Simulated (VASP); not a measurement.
Runs of VASP 6.6.1 on Zr. The structure is that of space group Fd-3m (No. 227), or close to it. The cells are those of the table. 

```tsv
task	cell	gap on the mesh (eV)	pressure (GPa)
single point	a = 4.439 Å, angles 60.0°, 2 atoms	none	0.1
single point	a = 4.409 Å, angles 60.0°, 2 atoms	none	0.9
single point	a = 4.468 Å, angles 60.0°, 2 atoms	none	-0.7
single point	a = 4.497 Å, angles 60.0°, 2 atoms	none	(a)
electric field gradients	a = 4.468 Å, angles 60.0°, 2 atoms	none	-0.7
```

Alike in all rows: level PBE; potentials or basis VASP PAW PBE potentials, release 64 (Zr_sv); no spin polarisation; k mesh 10 × 10 × 10; cutoff (eV) 520; smearing fermi-dirac 0.05 eV.

**Question.** Fill in the values left out.

**Answer.** (a) -1.3.

A k mesh can miss the band edges, and the runs leave out spin-orbit coupling on Zr.

A gap of «none» marks levels without a gap at the run's occupations.

Run times: 5 timed runs behind this (inputs of 2 atoms) took 61 to 76 s of wall time each (median 64 s), on one MPI rank of Intel Xeon 6975P-C. Launch command: `mpirun -np 1 vasp_std > vasp.out`. The hosts were shared with other jobs.
